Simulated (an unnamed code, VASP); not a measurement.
# Lu3AlAs4: VASP beside the unnamed code

POSCAR

```
Lu3AlAs4
1.0
    5.5060950989      0.0000000000      0.0000000000
    0.0000000000      5.5060950989      0.0000000000
    0.0000000000      0.0000000000      5.5060950989
Al As Lu
1 4 3
Direct
    0.0000000000      0.0000000000      0.0000000000
    0.5000000000      0.5000000000      0.5000000000
    0.0000000000      0.0000000000      0.5000000000
    0.0000000000      0.5000000000      0.0000000000
    0.5000000000      0.0000000000      0.0000000000
    0.5000000000      0.5000000000      0.0000000000
    0.5000000000      0.0000000000      0.5000000000
    0.0000000000      0.5000000000      0.5000000000
```

The input INCAR.step1:

```
ALGO     = Normal         # electronic algorithm
EDIFF    = 1E-5           # SCF threshold, eV
ENCUT    = 560            # plane-wave cutoff, eV
GGA      = PE             # functional
GGA_COMPAT= False        
ISMEAR   = -1             # smearing method
LASPH    = True           # aspherical terms in the spheres
LCHARG   = False          # write CHGCAR
LREAL    = False          # projectors in reciprocal space
LWAVE    = True           # write WAVECAR
NBANDS   = 79             # bands
NELM     = 120            # most SCF steps
PREC     = Accurate       # precision mode
SIGMA    = 0.02           # smearing width, eV
```

File INCAR.step2:

```
ALGO     = Normal         # electronic algorithm
EDIFF    = 1E-6           # SCF threshold, eV
ENCUT    = 560            # plane-wave cutoff, eV
GGA_COMPAT= False        
ISIF     = 2              # what is computed and relaxed
ISMEAR   = -1             # smearing method
ISTART   = 1            
LASPH    = True           # aspherical terms in the spheres
LCHARG   = False          # write CHGCAR
LMIXTAU  = True         
LREAL    = False          # projectors in reciprocal space
LWAVE    = False          # write WAVECAR
METAGGA  = R2SCAN         # meta-GGA
NBANDS   = 79             # bands
NELM     = 120            # most SCF steps
PREC     = Accurate       # precision mode
SIGMA    = 0.02           # smearing width, eV
```

Contents of KPOINTS:

```
k-points
0
Gamma
  4 4 4
```

Input for the unnamed code:

```yaml
crystal:
  lattice:
    - [5.5060950989, 0.0, 0.0]
    - [0.0, 5.5060950989, 0.0]
    - [0.0, 0.0, 5.5060950989]
  atoms:
    - { symbol: Al, position: [0.0, 0.0, 0.0] }
    - { symbol: As, position: [0.5, 0.5, 0.5] }
    - { symbol: Lu, position: [0.5, 0.5, 0.0] }
    - { symbol: As, position: [0.0, 0.0, 0.5] }
    - { symbol: Lu, position: [0.5, 0.0, 0.5] }
    - { symbol: As, position: [0.0, 0.5, 0.0] }
    - { symbol: Lu, position: [0.0, 0.5, 0.5] }
    - { symbol: As, position: [0.5, 0.0, 0.0] }
kpoints:
  mp_grid: { grid: [4, 4, 4] }
hamiltonian:
  xc: r2scan
scf:
  occupations: { method: fermi_dirac, width: 0.02 }
  n_extra_bands: 6
output:
  forces: true
  stress: true
  eigenvalues: true
```

Alike in both runs: task single point; functional r2SCAN; k mesh 4 × 4 × 4; occupations fermi-dirac, width 0.02 eV; no spin polarisation.

|  | VASP | unnamed code |
| --- | --- | --- |
| version | VASP 6.6.1 | unnamed code |
| potentials or method | VASP PAW PBE potentials, release 64 (Al, As_d, Lu) | plane waves, PAW |
| plane-wave cutoff (eV) | 560 | 500 |
| valence electrons in the cell | 138 | 138 |

|  | VASP | unnamed code | unnamed code less VASP |
| --- | --- | --- | --- |
| pressure (GPa) | 5.8 | 5.5 | -0.35 |

VASP's potentials were made for PBE, not for r2SCAN. With one functional, cell and mesh, what is left measures potentials, basis and numerics.

Spin-orbit coupling is off throughout.

Cost of the runs:

|  | VASP | unnamed code |
| --- | --- | --- |
| wall time | not given | 15 s |
| run on | 1 core | 2 threads |
| processor | AMD EPYC 7R13 (Zen 3) | Arm Neoverse V1 |
| launch command | `mpirun -np 1 vasp_std > vasp.out` | `dft run input.yaml --threads 2 --pin off --max-ram 3686MiB --backend cpu --events-out ev --progress --plain --runs-dir out` |

Each run was timed once on a shared host, so it is rough. A run may also have computed things that aren't shown. The unnamed code was a development build. These times show the scale of the cost.
